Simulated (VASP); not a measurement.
# Al17O24 (a cell with a defect): single point with PBE

The system is Al17O24 (a cell with a defect).

```xyz
41
Lattice="2.4039 1.3879 4.3742 -4.8079 2.7758 8.7484 0.0000 -5.5517 8.7484" Properties=species:S:1:pos:R:3 pbc="T T T"
Al    0.0880   -0.0623    8.4408
Al    0.0751    0.0489   11.1053
Al   -0.0052   -0.0777    1.9168
Al    0.1738   -0.1305    4.6609
Al    0.0131   -2.5876   12.6676
Al   -0.0539   -2.8052   15.2602
Al    0.0273   -2.8067    6.2825
Al    0.0210   -2.7629    8.9823
Al   -2.3858    1.3510   12.8962
Al   -2.3770    1.3259   15.5657
Al   -2.8531    1.4684    6.6785
Al   -2.4009    1.3181    9.1864
Al   -2.4724   -1.3864   17.3009
Al   -2.5925   -1.3289   19.9641
Al   -2.3283   -1.3824   10.6359
Al   -2.4350   -1.3203   13.3362
Al    0.2990    2.7295    8.9677
O     1.0260   -1.5241    5.4523
O     1.6978    0.0901    7.5682
O    -1.4448   -0.3492    5.3233
O     0.7586    1.4123    5.4648
O    -0.7339   -1.4308    7.6040
O    -0.8659    1.5921    7.8579
O     0.8276   -4.1450    9.8985
O     1.6499   -2.5646   11.9929
O    -1.6085   -2.8641    9.7842
O     0.8088   -1.3690    9.8106
O    -0.8699   -4.1471   12.0003
O    -0.9483   -1.2647   11.9110
O    -1.3612   -0.0146    9.8243
O    -0.7194    1.4785   12.1463
O    -4.0868    1.1775    9.8491
O    -2.0469    2.8152   10.0576
O    -3.1440   -0.0820   12.0225
O    -3.4032    2.7972   12.0850
O    -1.2762   -2.5952   13.9498
O    -0.7511   -1.3701   16.4864
O    -4.0647   -1.5776   14.2157
O    -1.5940    0.0266   14.2510
O    -3.3455   -2.7538   16.4816
O    -3.3560    0.0045   16.4109
```

```json
{
 "Program": "VASP 6.6.1",
 "Task": "single point",
 "Functional": "PBE",
 "Potentials or basis": "VASP PAW PBE potentials, release 64 (Al, O)",
 "Cutoff": "520 eV",
 "k mesh": "1 × 1 × 1",
 "Occupations": "fermi-dirac, width 0.01 eV",
 "Spin": "collinear spin",
 "Fixed moment": "1 μB",
 "Dipole correction": "no",
 "Further INCAR settings": "LREAL = Auto; ALGO = Normal; EDIFF = 1e-06; NBANDS = 128"
}
```

```
Pressure                                              : 20.7 GPa
Largest force                                         : 0.030 eV/Å
Net moment                                            : 1.00 μB per cell
Site moments                                          : Al +0.01, +0.02, +0.03 (each value once); O +0.01, +0.00 (each value once) μB
Valence electrons inside the program's atomic spheres : Al 0.73, 0.71, 0.78, 0.76, 0.72, 0.74, 0.94, 0.75, 0.86 (each value once); O 5.23, 5.20, 5.18, 5.11, 5.24, 5.21, 5.17, 5.22, 5.28, 5.12, 5.19 (each value once)
```

Forces in eV/Å, atoms in the order of the input:
```
Al  -0.012 -0.010 -0.007
Al   0.006  0.013  0.006
Al   0.009  0.009 -0.010
Al   0.010  0.006  0.012
Al   0.010 -0.006 -0.013
Al  -0.013  0.001  0.004
Al   0.000  0.008 -0.005
Al  -0.001 -0.003  0.003
Al   0.003  0.001 -0.010
Al   0.004 -0.006  0.003
Al   0.021  0.005  0.000
Al  -0.004  0.002 -0.010
Al  -0.009 -0.008 -0.007
Al   0.013 -0.009  0.013
Al  -0.005 -0.002 -0.008
Al   0.004  0.001  0.011
Al  -0.025  0.002  0.002
O   -0.006 -0.009  0.004
O   -0.006  0.009  0.006
O   -0.011 -0.018  0.015
O   -0.012 -0.005 -0.003
O    0.001  0.004 -0.001
O    0.010  0.015 -0.004
O   -0.012 -0.002  0.007
O    0.011  0.009  0.000
O   -0.007 -0.011  0.000
O    0.003 -0.003  0.003
O    0.029  0.000 -0.008
O    0.001  0.005  0.001
O   -0.004 -0.001 -0.006
O    0.000 -0.014  0.006
O   -0.008 -0.001  0.001
O   -0.017  0.002 -0.017
O   -0.009  0.005 -0.004
O    0.009  0.005 -0.008
O   -0.006 -0.002  0.009
O    0.009  0.000 -0.007
O    0.002 -0.002 -0.001
O    0.003 -0.011  0.010
O    0.006  0.021  0.015
O    0.005  0.001 -0.001
```

Stress tensor (GPa, compression positive):
```
21.48 -4.41 -3.99
-4.41 21.52 -0.95
-3.99 -0.95 18.99
```

It took 8.3 min on 1 thread of Intel(R) Xeon(R) Processor (Emerald Rapids), on a shared host, peak memory 0.71 GiB.

Caveat: the k points lie up to 1.22 Å⁻¹ apart, too coarse for converged energies, forces and pressures; the total moment is fixed, so each spin has its own Fermi level and the state may be an excited one.
